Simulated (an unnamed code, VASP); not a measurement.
# CrO2 in VASP and in the unnamed code

```
Cr O
1.0
     4.39222    0.00000    0.00000
     0.00000    4.39222    0.00000
     0.00000    0.00000    2.88773
Cr O
2 4
Direct
  0.00000 0.00000 0.50000
  0.50000 0.50000 0.00000
  0.19670 0.19670 0.00000
  0.30330 0.69670 0.50000
  0.80330 0.80330 0.00000
  0.69670 0.30330 0.50000
```

Alike in both runs: functional PBEsol; k mesh 8 × 8 × 12; occupations gaussian, width 0.1 eV; collinear spin.

The unnamed code relaxed the structure, and its values are those at the end. VASP's run is a single point on that final structure, the one shown.

```csv
,VASP,unnamed code
version,VASP 6.6.1,unnamed code
potentials or method,"VASP PAW PBE potentials, release 64 (Cr_pv, O)","scalar-relativistic, plane waves, PAW"
plane-wave cutoff (eV),520,420
valence electrons in the cell,48,52
```

|  | VASP | unnamed code | unnamed code less VASP |
| --- | --- | --- | --- |
| gap on the k mesh at the Fermi level (eV) | none | none | - |
| pressure (GPa) | 0.5 | 0.0 | -0.49 |
| rms of the force components (eV/Å) | 0.010 | 0.000 | -0.0094 |
| net moment per atom (μB) | 0.67 | 0.67 | 0.000 |
| size of the moment on the site where the two differ most (μB) | 2.06 | 1.70 | -0.363 |

VASP's potentials were made for PBE, not for PBEsol. Site moments also hang on the region over which each program counts them. A gap of «none» marks a metal or a gap that the smearing closes. The functional is the same, so the differences come from potentials, cutoffs and numerics. VASP's potentials hold 48 valence electrons a cell and the unnamed code's 52, so a difference there can come from the potentials and not from the codes.

Cost of the runs:

- unnamed code: 49 s of wall time on 1 thread of an AMD EPYC 9R45 (Zen 5), started by `dft run input.yaml --threads 1 --pin off --max-ram 2560MiB --backend cpu --events-out ev --progress --plain --runs-dir out`.

Each time is that of a single run on a host shared with other jobs, which can slow it. The unnamed code's time covers its whole relaxation, of 7 steps. The unnamed code was a development build.
